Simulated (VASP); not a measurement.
# LiNbO3 (R3c) in VASP: notebook

Runs on LiNbO3. Level: PBEsol. Tasks: single point.

Program: VASP 6.6.1. These are calculated values, not measurements. Logs are shortened: lines on timing, memory, paths and dates and some standing lists are left out, and cuts for length are marked.

## (1) The cell of the first run

The structure is trigonal, space group R3c (No. 161). The conventional cell has a = 5.152 Å, b = 5.152 Å, c = 13.869 Å, α = 90.00°, β = 90.00°, γ = 120.00°. Li (site symmetry 3) has 6 O at 2.07 to 2.19 Å within 2.7 Å. Within 2.4 Å of Nb (site symmetry 3) lie 6 O at 1.77 to 2.35 Å. Within 2.4 Å of O (site symmetry 1) lie 2 Nb at 1.77 to 2.35 Å and 2 Li at 2.07 to 2.19 Å.

## (2) Single point, PBEsol (atoms moved along the polar distortion)

File INCAR:

```
PREC = Accurate
ENCUT = 750
EDIFF = 1E-6
ISMEAR = 0
SIGMA = 0.01
LREAL = False
LASPH = True
NELM = 120
ALGO = Normal
ISIF = 2
LWAVE = False
LCHARG = False
GGA = PS
NBANDS = 45
GGA_COMPAT = False
```

File KPOINTS:

```
regular mesh
0
Gamma
  6 6 6
```

File POSCAR:

```
LiNbO3
1.0
    2.5758000000      1.4871388217      4.6230000005
   -2.5758000000      1.4871388217      4.6230000005
    0.0000000000     -2.9742776484      4.6229999989
Li Nb O
2 2 6
Direct
    0.7144871897      0.7144871897      0.7144871897
    0.2144871897      0.2144871897      0.2144871897
    0.9870572299      0.9870572299      0.9870572299
    0.4870572299      0.4870572299      0.4870572299
    0.2784959798      0.6397145334      0.9084300673
    0.6397145334      0.9084300673      0.2784959798
    0.9084300673      0.2784959798      0.6397145334
    0.4084300673      0.1397145334      0.7784959798
    0.7784959798      0.4084300673      0.1397145334
    0.1397145334      0.7784959798      0.4084300673
```

Potentials or basis: VASP PAW PBE potentials, release 64 (Li_sv, Nb_sv, O).

On the command line:

```sh
$ cat potpaw_PBE.64/Li_sv/POTCAR potpaw_PBE.64/Nb_sv/POTCAR potpaw_PBE.64/O/POTCAR > POTCAR
$ mpirun -np 1 vasp_std > vasp.out
```

OUTCAR:

```text
PREC = Accurate
   ENCUT = 750
   EDIFF = 1E-6
   ISMEAR = 0
   LREAL = False
   LASPH = True
   NELM = 120
   ISIF = 2
   GGA = PS

 ion  position               nearest neighbor table
   1  0.714  0.714  0.714-  10 2.07   9 2.07   8 2.07   5 2.19   6 2.19   7 2.19
   2  0.214  0.214  0.214-   5 2.07   7 2.07   6 2.07  10 2.19   8 2.19   9 2.19
   3  0.987  0.987  0.987-   6 1.77   7 1.77   5 1.77   8 2.35  10 2.35   9 2.35
   4  0.487  0.487  0.487-   8 1.77   9 1.77  10 1.77   6 2.35   5 2.35   7 2.35
   5  0.278  0.640  0.908-   3 1.77   2 2.07   1 2.19   4 2.35
   6  0.640  0.908  0.278-   3 1.77   2 2.07   1 2.19   4 2.35
   7  0.908  0.278  0.640-   3 1.77   2 2.07   1 2.19   4 2.35
   8  0.408  0.140  0.778-   4 1.77   1 2.07   2 2.19   3 2.35
   9  0.778  0.408  0.140-   4 1.77   1 2.07   2 2.19   3 2.35
  10  0.140  0.778  0.408-   4 1.77   1 2.07   2 2.19   3 2.35

  LATTYP: Found a trigonal (rhomboedric) cell.
 ALAT       =     5.4971316629
 COS(alpha) =     0.5608812359

  Lattice vectors:

 A1 = (   2.5758000000,   1.4871388217,   4.6230000005)
 A2 = (  -2.5758000000,   1.4871388217,   4.6230000005)
 A3 = (   0.0000000000,  -2.9742776484,   4.6229999989)

Analysis of symmetry for initial positions (statically):
=====================================================================
 Subroutine PRICEL returns:
 Original cell was already a primitive cell.

 Routine SETGRP: Setting up the symmetry group for a
 trigonal (rhombohedral) supercell.

 Subroutine GETGRP returns: Found  6 space group operations
 (whereof  3 operations were pure point group operations)
 out of a pool of 12 trial point group operations.

The static configuration has the point symmetry C_3 .
 The point group associated with its full space group is C_3v.

Analysis of symmetry for dynamics (positions and initial velocities):
=====================================================================
 Subroutine PRICEL returns:
 Original cell was already a primitive cell.

 Routine SETGRP: Setting up the symmetry group for a
 trigonal (rhombohedral) supercell.

 Subroutine GETGRP returns: Found  6 space group operations
 (whereof  3 operations were pure point group operations)
 out of a pool of 12 trial point group operations.

The dynamic configuration has the point symmetry C_3 .
 The point group associated with its full space group is C_3v.

 Subroutine INISYM returns: Found  6 space group operations
 (whereof  3 operations are pure point group operations),
 and found     1 'primitive' translations

----------------------------------------------------------------------------------------

                                     Primitive cell

  volume of cell :     106.2524

  direct lattice vectors                    reciprocal lattice vectors
     2.575800000  1.487138822  4.623000001     0.194114450  0.112072030  0.072103252
    -2.575800000  1.487138822  4.623000001    -0.194114450  0.112072030  0.072103252
     0.000000000 -2.974277648  4.622999999     0.000000000 -0.224144060  0.072103252

  length of vectors
     5.497131663  5.497131663  5.497131663     0.235455810  0.235455810  0.235455810

  position of ions in fractional coordinates (direct lattice)
     0.714487190  0.714487190  0.714487190
     0.214487190  0.214487190  0.214487190
     0.987057230  0.987057230  0.987057230
     0.487057230  0.487057230  0.487057230
     0.278495980  0.639714533  0.908430067
     0.639714533  0.908430067  0.278495980
     0.908430067  0.278495980  0.639714533
     0.408430067  0.139714533  0.778495980
     0.778495980  0.408430067  0.139714533
     0.139714533  0.778495980  0.408430067

  ion indices of the primitive-cell ions
   primitive index   ion index
                 1           1
                 2           2
                 3           3
                 4           4
                 5           5
                 6           6
                 7           7
                 8           8
                 9           9
                10          10

----------------------------------------------------------------------------------------

 KPOINTS: regular mesh

Automatic generation of k-mesh.
 Grid dimensions read from file:
 generate k-points for:    6    6    6

 Generating k-lattice:

  Cartesian coordinates                     Fractional coordinates (reciprocal lattice)
     0.032352408  0.018678672  0.012017209     0.166666667 -0.000000000 -0.000000000
    -0.032352408  0.018678672  0.012017209    -0.000000000  0.166666667 -0.000000000
     0.000000000 -0.037357343  0.012017209     0.000000000  0.000000000  0.166666667

  Length of vectors
     0.039242635  0.039242635  0.039242635

  Shift w.r.t. Gamma in fractional coordinates (k-lattice)
     0.000000000  0.000000000  0.000000000

 Subroutine IBZKPT returns following result:
 ===========================================

 Found     32 irreducible k-points:

 Following reciprocal coordinates:
[... 58 lines left out ...]
   LEPSILON=     F    determine dielectric tensor
   LRPA    =     F    only Hartree local field effects (RPA)
 non-spin polarized calculation
 Gauss-broadening in eV      SIGMA  =   0.01
  energy-cutoff  :      750.00
  volume of cell :      106.25
 maximum number of plane-waves:      4989
 NGX is ok and might be reduce to    50

 number of electron      68.0000002 magnetization

 Free energy of the ion-electron system (eV)
  ---------------------------------------------------
  ext. energy  EPLUGINS =         0.00000000
  ---------------------------------------------------
  free energy    TOTEN  =       -82.19842841 eV

  energy without entropy =      -82.19842841  energy(sigma->0) =      -82.19842841

 E-fermi :   3.2681     XC(G=0): -11.0229

 val. band max:        3.1603557602   @ k =  -0.3333   0.3333   0.3333
 cond. band min:       7.7071651305   @ k =  -0.3333   0.1667   0.0000
 fundamental gap:      4.5468093703
 Fermi energy:         3.2681393739

 k-point     1 :       0.0000    0.0000    0.0000
  band No.  band energies     occupation
      1     -50.1290      2.00000
      2     -50.1143      2.00000
      3     -38.3423      2.00000
      4     -38.3391      2.00000
      5     -26.8111      2.00000
      6     -26.8111      2.00000
[... 37 lines left out ...]
     44      12.5387      0.00000
     45      12.5387      0.00000

 k-point     2 :       0.1667   -0.0000    0.0000
  band No.  band energies     occupation
      1     -50.1280      2.00000
      2     -50.1152      2.00000
      3     -38.3421      2.00000
      4     -38.3393      2.00000
      5     -26.8040      2.00000
      6     -26.8028      2.00000
[... 37 lines left out ...]
     44      12.5548      0.00000
     45      12.6306      0.00000

 k-point     3 :       0.3333    0.0000    0.0000
  band No.  band energies     occupation
      1     -50.1253      2.00000
      2     -50.1179      2.00000
      3     -38.3416      2.00000
      4     -38.3399      2.00000
      5     -26.7832      2.00000
      6     -26.7797      2.00000
[... 37 lines left out ...]
     44      12.7592      0.00000
     45      12.8070      0.00000

 k-point     4 :       0.5000    0.0000    0.0000
  band No.  band energies     occupation
      1     -50.1216      2.00000
      2     -50.1216      2.00000
      3     -38.3408      2.00000
      4     -38.3408      2.00000
      5     -26.7520      2.00000
      6     -26.7520      2.00000
[... 901 lines left out ...]
     44      12.6469      0.00000
     45      13.0794      0.00000

 k-point    23 :       0.5000    0.5000    0.1667
  band No.  band energies     occupation
      1     -50.1237      2.00000
      2     -50.1194      2.00000
      3     -38.3413      2.00000
      4     -38.3403      2.00000
      5     -26.8132      2.00000
      6     -26.7875      2.00000
[... 37 lines left out ...]
     44      12.3565      0.00000
     45      13.1818      0.00000

 k-point    24 :      -0.3333    0.5000    0.1667
  band No.  band energies     occupation
      1     -50.1228      2.00000
      2     -50.1203      2.00000
      3     -38.3411      2.00000
      4     -38.3405      2.00000
      5     -26.8099      2.00000
      6     -26.7976      2.00000
[... 37 lines left out ...]
     44      12.4344      0.00000
     45      13.6891      0.00000

 [... further k-points ...]

------------------------ aborting loop because EDIFF is reached ----------------------------------------

  FORCE on cell =-STRESS in cart. coord.  units (eV):
  Direction    XX          YY          ZZ          XY          YZ          ZX
  --------------------------------------------------------------------------------------
  -------------------------------------------------------------------------------------
  Total       10.1701773     10.1701773      2.6103100      0.0000000      0.0000000     -0.0000000
  in kB      153.3558381    153.3558381     39.3607970      0.0000000      0.0000000     -0.0000000
  external PRESSURE =     115.3574910 kB  Pullay stress =       0.0000000 kB

 VOLUME and BASIS-vectors are now :
 -----------------------------------------------------------------------------
  energy-cutoff  :      750.00
  volume of cell :      106.25
      direct lattice vectors                 reciprocal lattice vectors
     2.575800000  1.487138822  4.623000001     0.194114450  0.112072030  0.072103252
    -2.575800000  1.487138822  4.623000001    -0.194114450  0.112072030  0.072103252
     0.000000000 -2.974277648  4.622999999     0.000000000 -0.224144060  0.072103252

 POSITION                                       TOTAL-FORCE (eV/Angst)
 -----------------------------------------------------------------------------------
      0.00000     -0.00000      9.90922         0.000000      0.000000     -0.020074
      0.00000     -0.00000      2.97472         0.000000      0.000000     -0.020074
      0.00000     -0.00000     13.68950         0.000000     -0.000000      4.779005
      0.00000     -0.00000      6.75500         0.000000     -0.000000      4.779005
     -0.93043     -1.33642      8.44456         2.576045      0.511025     -1.586310
     -0.69216      1.47398      8.44456        -0.845462     -2.486433     -1.586310
      1.62258     -0.13756      8.44456        -1.730583      1.975408     -1.586310
      0.69216     -1.50030      6.13306         0.845462     -2.486433     -1.586310
      0.95322      1.34957      6.13306         1.730583      1.975408     -1.586310
     -1.64537      0.15072      6.13306        -2.576045      0.511025     -1.586310
 -----------------------------------------------------------------------------------
    total drift:                                0.000000     -0.000000      0.000736

  FREE ENERGIE OF THE ION-ELECTRON SYSTEM (eV)
  ---------------------------------------------------
  free  energy   TOTEN  =       -82.1984284082 eV

  energy  without entropy=      -82.1984284082  energy(sigma->0) =      -82.19842841
```

It took 18 min on 1 thread of Oxide Virtual Turin-like, shared host; peak memory 0.42 GiB.

What came out:

```
Free energy            : -82.1984 eV
Pressure               : 11.5 GPa
Largest force          : 4.779 eV/Å
Band gap on the k mesh : 4.55 eV (least direct gap 4.57 eV)
```

Forces on the atoms (eV/Å):
```
Li   0.000  0.000 -0.020
Li   0.000  0.000 -0.020
Nb   0.000  0.000  4.779
Nb   0.000  0.000  4.779
O    2.576  0.511 -1.586
O   -0.845 -2.486 -1.586
O   -1.731  1.975 -1.586
O    0.845 -2.486 -1.586
O    1.731  1.975 -1.586
O   -2.576  0.511 -1.586
```

Levels at points of the mesh, in eV from the valence-band top:
| k point | band 30 | band 31 | band 32 | band 33 | band 34 | band 35 | band 36 | band 37 | band 38 | band 39 |
| --- | --- | --- | --- | --- | --- | --- | --- | --- | --- | --- |
| (0.00, 0.00, 0.00) | -1.09 | -0.96 | -0.19 | -0.01 | -0.01 | 4.93 | 5.27 | 5.27 | 5.50 | 6.28 |
| (0.50, 0.00, 0.00) | -0.61 | -0.22 | -0.22 | -0.08 | -0.08 | 4.58 | 4.58 | 5.62 | 5.62 | 5.85 |
| (0.50, 0.50, 0.00) | -0.82 | -0.52 | -0.36 | -0.26 | -0.22 | 4.92 | 5.12 | 5.33 | 5.89 | 6.10 |
| (0.50, 0.50, 0.50) | -0.58 | -0.43 | -0.43 | -0.43 | -0.43 | 5.30 | 5.30 | 5.81 | 5.81 | 5.81 |

Caveat: the cell differs from its parent crystal (atoms moved along the polar distortion); the stress differs along the axes, from 4 to 15 GPa; the PAW data sets were made with another functional, which shifts forces and pressure a little.

## (3) Single point, PBEsol (atoms moved along the polar distortion)

File INCAR:

```
SYSTEM = LiNbO3
PREC     = Accurate       ! precision mode
ENCUT    = 750            ! plane-wave cutoff, eV
EDIFF    = 1E-6           ! SCF threshold, eV
ISMEAR   = 0              ! smearing method
SIGMA    = 0.01           ! smearing width, eV
LREAL    = .False.        ! projectors in reciprocal space
LASPH    = .True.         ! aspherical terms in the spheres
NELM     = 120            ! most SCF steps
ALGO     = Normal         ! electronic algorithm
ISIF     = 2              ! what is computed and relaxed
LWAVE    = .False.        ! write WAVECAR
LCHARG   = .False.        ! write CHGCAR
GGA      = PS             ! functional
NBANDS   = 45             ! bands
GGA_COMPAT= .False.
```

File KPOINTS:

```
Automatic mesh
0
Gamma
  6 6 6
  0 0 0
```

File POSCAR:

```
LiNbO3
1.0
    2.5758000000      1.4871388217      4.6230000005
   -2.5758000000      1.4871388217      4.6230000005
    0.0000000000     -2.9742776484      4.6229999989
Li Nb O
2 2 6
Direct
    0.7125907205      0.7125907205      0.7125907205
    0.2125907205      0.2125907205      0.2125907205
    0.9803243235      0.9803243235      0.9803243235
    0.4803243235      0.4803243235      0.4803243235
    0.2777515556      0.6389725619      0.9185458386
    0.6389725619      0.9185458386      0.2777515556
    0.9185458386      0.2777515556      0.6389725619
    0.4185458386      0.1389725619      0.7777515556
    0.7777515556      0.4185458386      0.1389725619
    0.1389725619      0.7777515556      0.4185458386
```

Potentials or basis: VASP PAW PBE potentials, release 64 (Li_sv, Nb_sv, O).

On the command line:

```sh
$ cat potpaw_PBE.64/Li_sv/POTCAR potpaw_PBE.64/Nb_sv/POTCAR potpaw_PBE.64/O/POTCAR > POTCAR
$ mpirun -np 1 vasp_std > vasp.out
```

Run time: 12 min. Hardware: 1 thread of Oxide Virtual Turin-like, shared host; peak memory 0.42 GiB.

The run converged. Its results:

| Item | Value |
| --- | --- |
| Free energy | -80.4815 eV |
| Pressure | 21.7 GPa |
| Largest force | 7.135 eV/Å |
| Band gap on the k mesh | 4.55 eV (least direct gap 4.59 eV) |

Forces in eV/Å, atoms in the order of the input:
```
Li   0.000  0.000 -0.028
Li   0.000  0.000 -0.028
Nb   0.000  0.000  7.135
Nb   0.000  0.000  7.135
O    4.648  0.645 -2.369
O   -1.765 -4.348 -2.369
O   -2.883  3.703 -2.369
O    1.765 -4.348 -2.369
O    2.883  3.703 -2.369
O   -4.648  0.645 -2.369
```

Stress tensor (GPa, compression positive):
```
30.48  0.00  0.00
 0.00 30.48  0.00
 0.00  0.00  4.00
```

Levels at points of the mesh, in eV from the valence-band top:
| k point | band 31 | band 32 | band 33 | band 34 | band 35 | band 36 | band 37 | band 38 |
| --- | --- | --- | --- | --- | --- | --- | --- | --- |
| (0.00, 0.00, 0.00) | -1.04 | -0.07 | -0.07 | -0.04 | 4.57 | 5.45 | 5.47 | 5.47 |
| (0.50, 0.00, 0.00) | -0.29 | -0.29 | -0.09 | -0.09 | 4.88 | 4.88 | 5.83 | 5.83 |
| (0.50, 0.50, 0.00) | -0.50 | -0.50 | -0.16 | -0.13 | 4.98 | 5.21 | 5.48 | 6.27 |
| (0.50, 0.50, 0.50) | -0.56 | -0.56 | -0.56 | -0.56 | 5.39 | 5.39 | 6.06 | 6.06 |

Caveat: the cell differs from its parent crystal (atoms moved along the polar distortion); the stress differs along the axes, from 4 to 30 GPa; the PAW data sets were made with another functional, which shifts forces and pressure a little. A k mesh can miss the band edges.

## (4) Single point, PBEsol (atoms moved along the polar distortion)

File INCAR:

```
  PREC = Accurate
  ENCUT = 750
  EDIFF = 1E-6
  ISMEAR = 0
  SIGMA = 0.01
  LREAL = F
  LASPH = T
  NELM = 120
  ALGO = Normal
  ISIF = 2
  LWAVE = F
  LCHARG = F
  GGA = PS
  NBANDS = 45
  GGA_COMPAT = F
```

File KPOINTS:

```
Automatic mesh
0
Gamma
  6 6 6
```

File POSCAR:

```
LiNbO3
1.0
    2.5758000000      1.4871388217      4.6230000005
   -2.5758000000      1.4871388217      4.6230000005
    0.0000000000     -2.9742776484      4.6229999989
Li Nb O
2 2 6
Direct
    0.7106942512      0.7106942512      0.7106942512
    0.2106942512      0.2106942512      0.2106942512
    0.9735914171      0.9735914171      0.9735914171
    0.4735914171      0.4735914171      0.4735914171
    0.2770071313      0.6382305905      0.9286616099
    0.6382305905      0.9286616099      0.2770071313
    0.9286616099      0.2770071313      0.6382305905
    0.4286616099      0.1382305905      0.7770071313
    0.7770071313      0.4286616099      0.1382305905
    0.1382305905      0.7770071313      0.4286616099
```

On the command line:

```sh
$ cat potpaw_PBE.64/Li_sv/POTCAR potpaw_PBE.64/Nb_sv/POTCAR potpaw_PBE.64/O/POTCAR > POTCAR
$ mpirun -np 1 vasp_std > vasp.out
```

Run time: 13 min. Hardware: 1 thread of Oxide Virtual Turin-like, shared host; peak memory 0.42 GiB.

Results (log left out):

* Free energy: -78.2769 eV
* Pressure: 32.2 GPa
* Largest force: 8.182 eV/Å
* Band gap on the k mesh: 4.10 eV

Forces in eV/Å, atoms in the order of the input:
```
Li   0.000  0.000 -0.032
Li   0.000  0.000 -0.032
Nb   0.000  0.000  8.182
Nb   0.000  0.000  8.182
O    6.893  0.645 -2.717
O   -2.888 -6.292 -2.717
O   -4.005  5.647 -2.717
O    2.888 -6.292 -2.717
O    4.005  5.647 -2.717
O   -6.893  0.645 -2.717
```

Stress tensor (GPa, compression positive):
```
47.46  0.00  0.00
 0.00 47.46  0.00
 0.00  0.00  1.57
```

Levels at points of the mesh, in eV from the valence-band top:
```tsv
k point	band 30	band 31	band 32	band 33	band 34	band 35	band 36	band 37	band 38	band 39
(0.00, 0.00, 0.00)	-0.93	-0.93	-0.15	-0.15	0.00	4.10	5.00	5.20	5.20	6.75
(0.50, 0.00, 0.00)	-0.83	-0.43	-0.43	-0.08	-0.08	4.73	4.73	5.76	5.76	6.01
(0.50, 0.50, 0.00)	-0.80	-0.76	-0.66	-0.11	-0.03	4.76	4.90	5.30	6.08	6.38
(0.50, 0.50, 0.50)	-1.04	-0.71	-0.71	-0.71	-0.71	5.21	5.21	6.00	6.00	6.00
```

Caveat: the cell differs from its parent crystal (atoms moved along the polar distortion); the stress differs along the axes, from 2 to 47 GPa; the PAW data sets were made with another functional, which shifts forces and pressure a little.

## (5) The runs side by side

```tsv
cell	gap on the mesh (eV)	pressure (GPa)	largest force (eV/Å)
as given, atomic positions A	4.55	11.5	4.78
as given, atomic positions B	4.55	21.7	7.14
as given, atomic positions C	4.10	32.2	8.18
```

Alike in all rows: task single point; level PBEsol; potentials or basis VASP PAW PBE potentials, release 64 (Li_sv, Nb_sv, O); no spin polarisation; k mesh 6 × 6 × 6; cutoff (eV) 750; smearing gaussian 0.01 eV.

Caveats: the PAW data sets were made with another functional, which shifts forces and pressure a little; the stress differs along the axes, from 4 to 15 GPa (at least some runs); the stress differs along the axes, from 4 to 30 GPa (at least some runs); the stress differs along the axes, from 2 to 47 GPa (at least some runs).

Total energies depend on the potentials used, so only differences within one code and one set of settings carry meaning.
